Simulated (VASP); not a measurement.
Wanted: the native input for a VASP 6.6.1 run.

| Property | Result |
| --- | --- |
| Task | single point |
| Functional | PBE |
| Potentials or basis | VASP PAW PBE potentials, release 64 (Ca_sv, O) |
| Cutoff | 600 eV |
| k mesh | 14 × 14 × 14 |
| Occupations | gaussian, width 0.02 eV |
| Spin | no spin polarisation |
| Dipole correction | no |
| Further INCAR settings | ALGO = Normal; EDIFF = 1e-06; NBANDS = 15 |

The structure of CaO lies in POSCAR:

```
CaO
1.0
    0.0000000000      2.2680972564      2.2680972564
    2.2680972564      0.0000000000      2.2680972564
    2.2680972564      2.2680972564      0.0000000000
Ca O
1 1
Direct
    0.0000000000      0.0000000000      0.0000000000
    0.5000000000      0.5000000000      0.5000000000
```

The input as run:

INCAR

```
ALGO = Normal
EDIFF = 1E-6
ENCUT = 600
GGA = PE
GGA_COMPAT = F
ISIF = 2
ISMEAR = 0
LASPH = T
LCHARG = F
LREAL = F
LWAVE = F
NBANDS = 15
NELM = 120
PREC = Accurate
SIGMA = 0.02
```

KPOINTS

```
k-points
0
Gamma
  14 14 14
```

Potentials or basis: VASP PAW PBE potentials, release 64 (Ca_sv, O).

Command:

```bash
$ cat potpaw_PBE.64/Ca_sv/POTCAR potpaw_PBE.64/O/POTCAR > POTCAR
$ mpirun -np 1 vasp_std > vasp.out
```

It gave:

The pressure is 31.1 GPa and the band gap on the k mesh is 3.50 eV (least direct gap 3.81 eV).

Caveat: the cell stands under pressure.

It took 34 s on 1 thread of Intel(R) Xeon(R) Processor (Emerald Rapids) (shared host), peak memory 0.19 GiB.
